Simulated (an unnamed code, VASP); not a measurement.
One calculation of ReS, two programs

```
CELL_PARAMETERS angstrom
0.00000 2.48420 2.48420
2.48420 0.00000 2.48420
2.48420 2.48420 0.00000
ATOMIC_POSITIONS crystal
Re 0.00000 0.00000 0.00000
S 0.50000 0.50000 0.50000
```

Alike in both runs: task relaxation of cell and atoms; functional r2SCAN; k mesh 14 × 14 × 14; occupations gaussian, width 0.1 eV; no spin polarisation.

```csv
,VASP,unnamed code
version,VASP 6.6.1,unnamed code
potentials or method,"VASP PAW PBE potentials, release 64 (Re, S)","scalar-relativistic, plane waves, PAW"
plane-wave cutoff (eV),600,500
valence electrons in the cell,13,21
```

VASP gave:

| Quantity | Value |
| --- | --- |
| gap on the k mesh at the Fermi level, each at its own relaxed structure (eV) | none |
| relaxed volume (Å³/atom) | 14.85 |
| relaxed length of the cell vector where the two differ most in proportion (Å) | 3.476 |

What did the unnamed code give for the same quantities?

gap on the k mesh at the Fermi level, each at its own relaxed structure (eV): none; relaxed volume (Å³/atom): 14.73; relaxed length of the cell vector where the two differ most in proportion (Å): 3.467.

VASP's potentials were made for PBE, not for r2SCAN. A gap of «none» marks a metal or a gap that the smearing closes. VASP's potentials hold 13 valence electrons a cell and the unnamed code's 21, so a difference there can come from the potentials and not from the codes.

Neither program's run includes spin-orbit coupling.

Cost of the runs:

|  | VASP | unnamed code |
| --- | --- | --- |
| wall time | not given | 24 s |
| run on | 1 core | 1 thread |
| processor | Intel Xeon 8259CL | virtual AMD Turin (Zen 5) |
| launch command | `mpirun -np 1 vasp_std > vasp.out` | `dft run input.yaml --threads 1 --pin off --max-ram 2560MiB --backend cpu --events-out ev --progress --plain --runs-dir out` |

Each time is that of a single run on a shared host, so it is rough. The unnamed code's time covers its whole relaxation, of 5 steps. The unnamed code was a development build. These times show the scale of the cost.
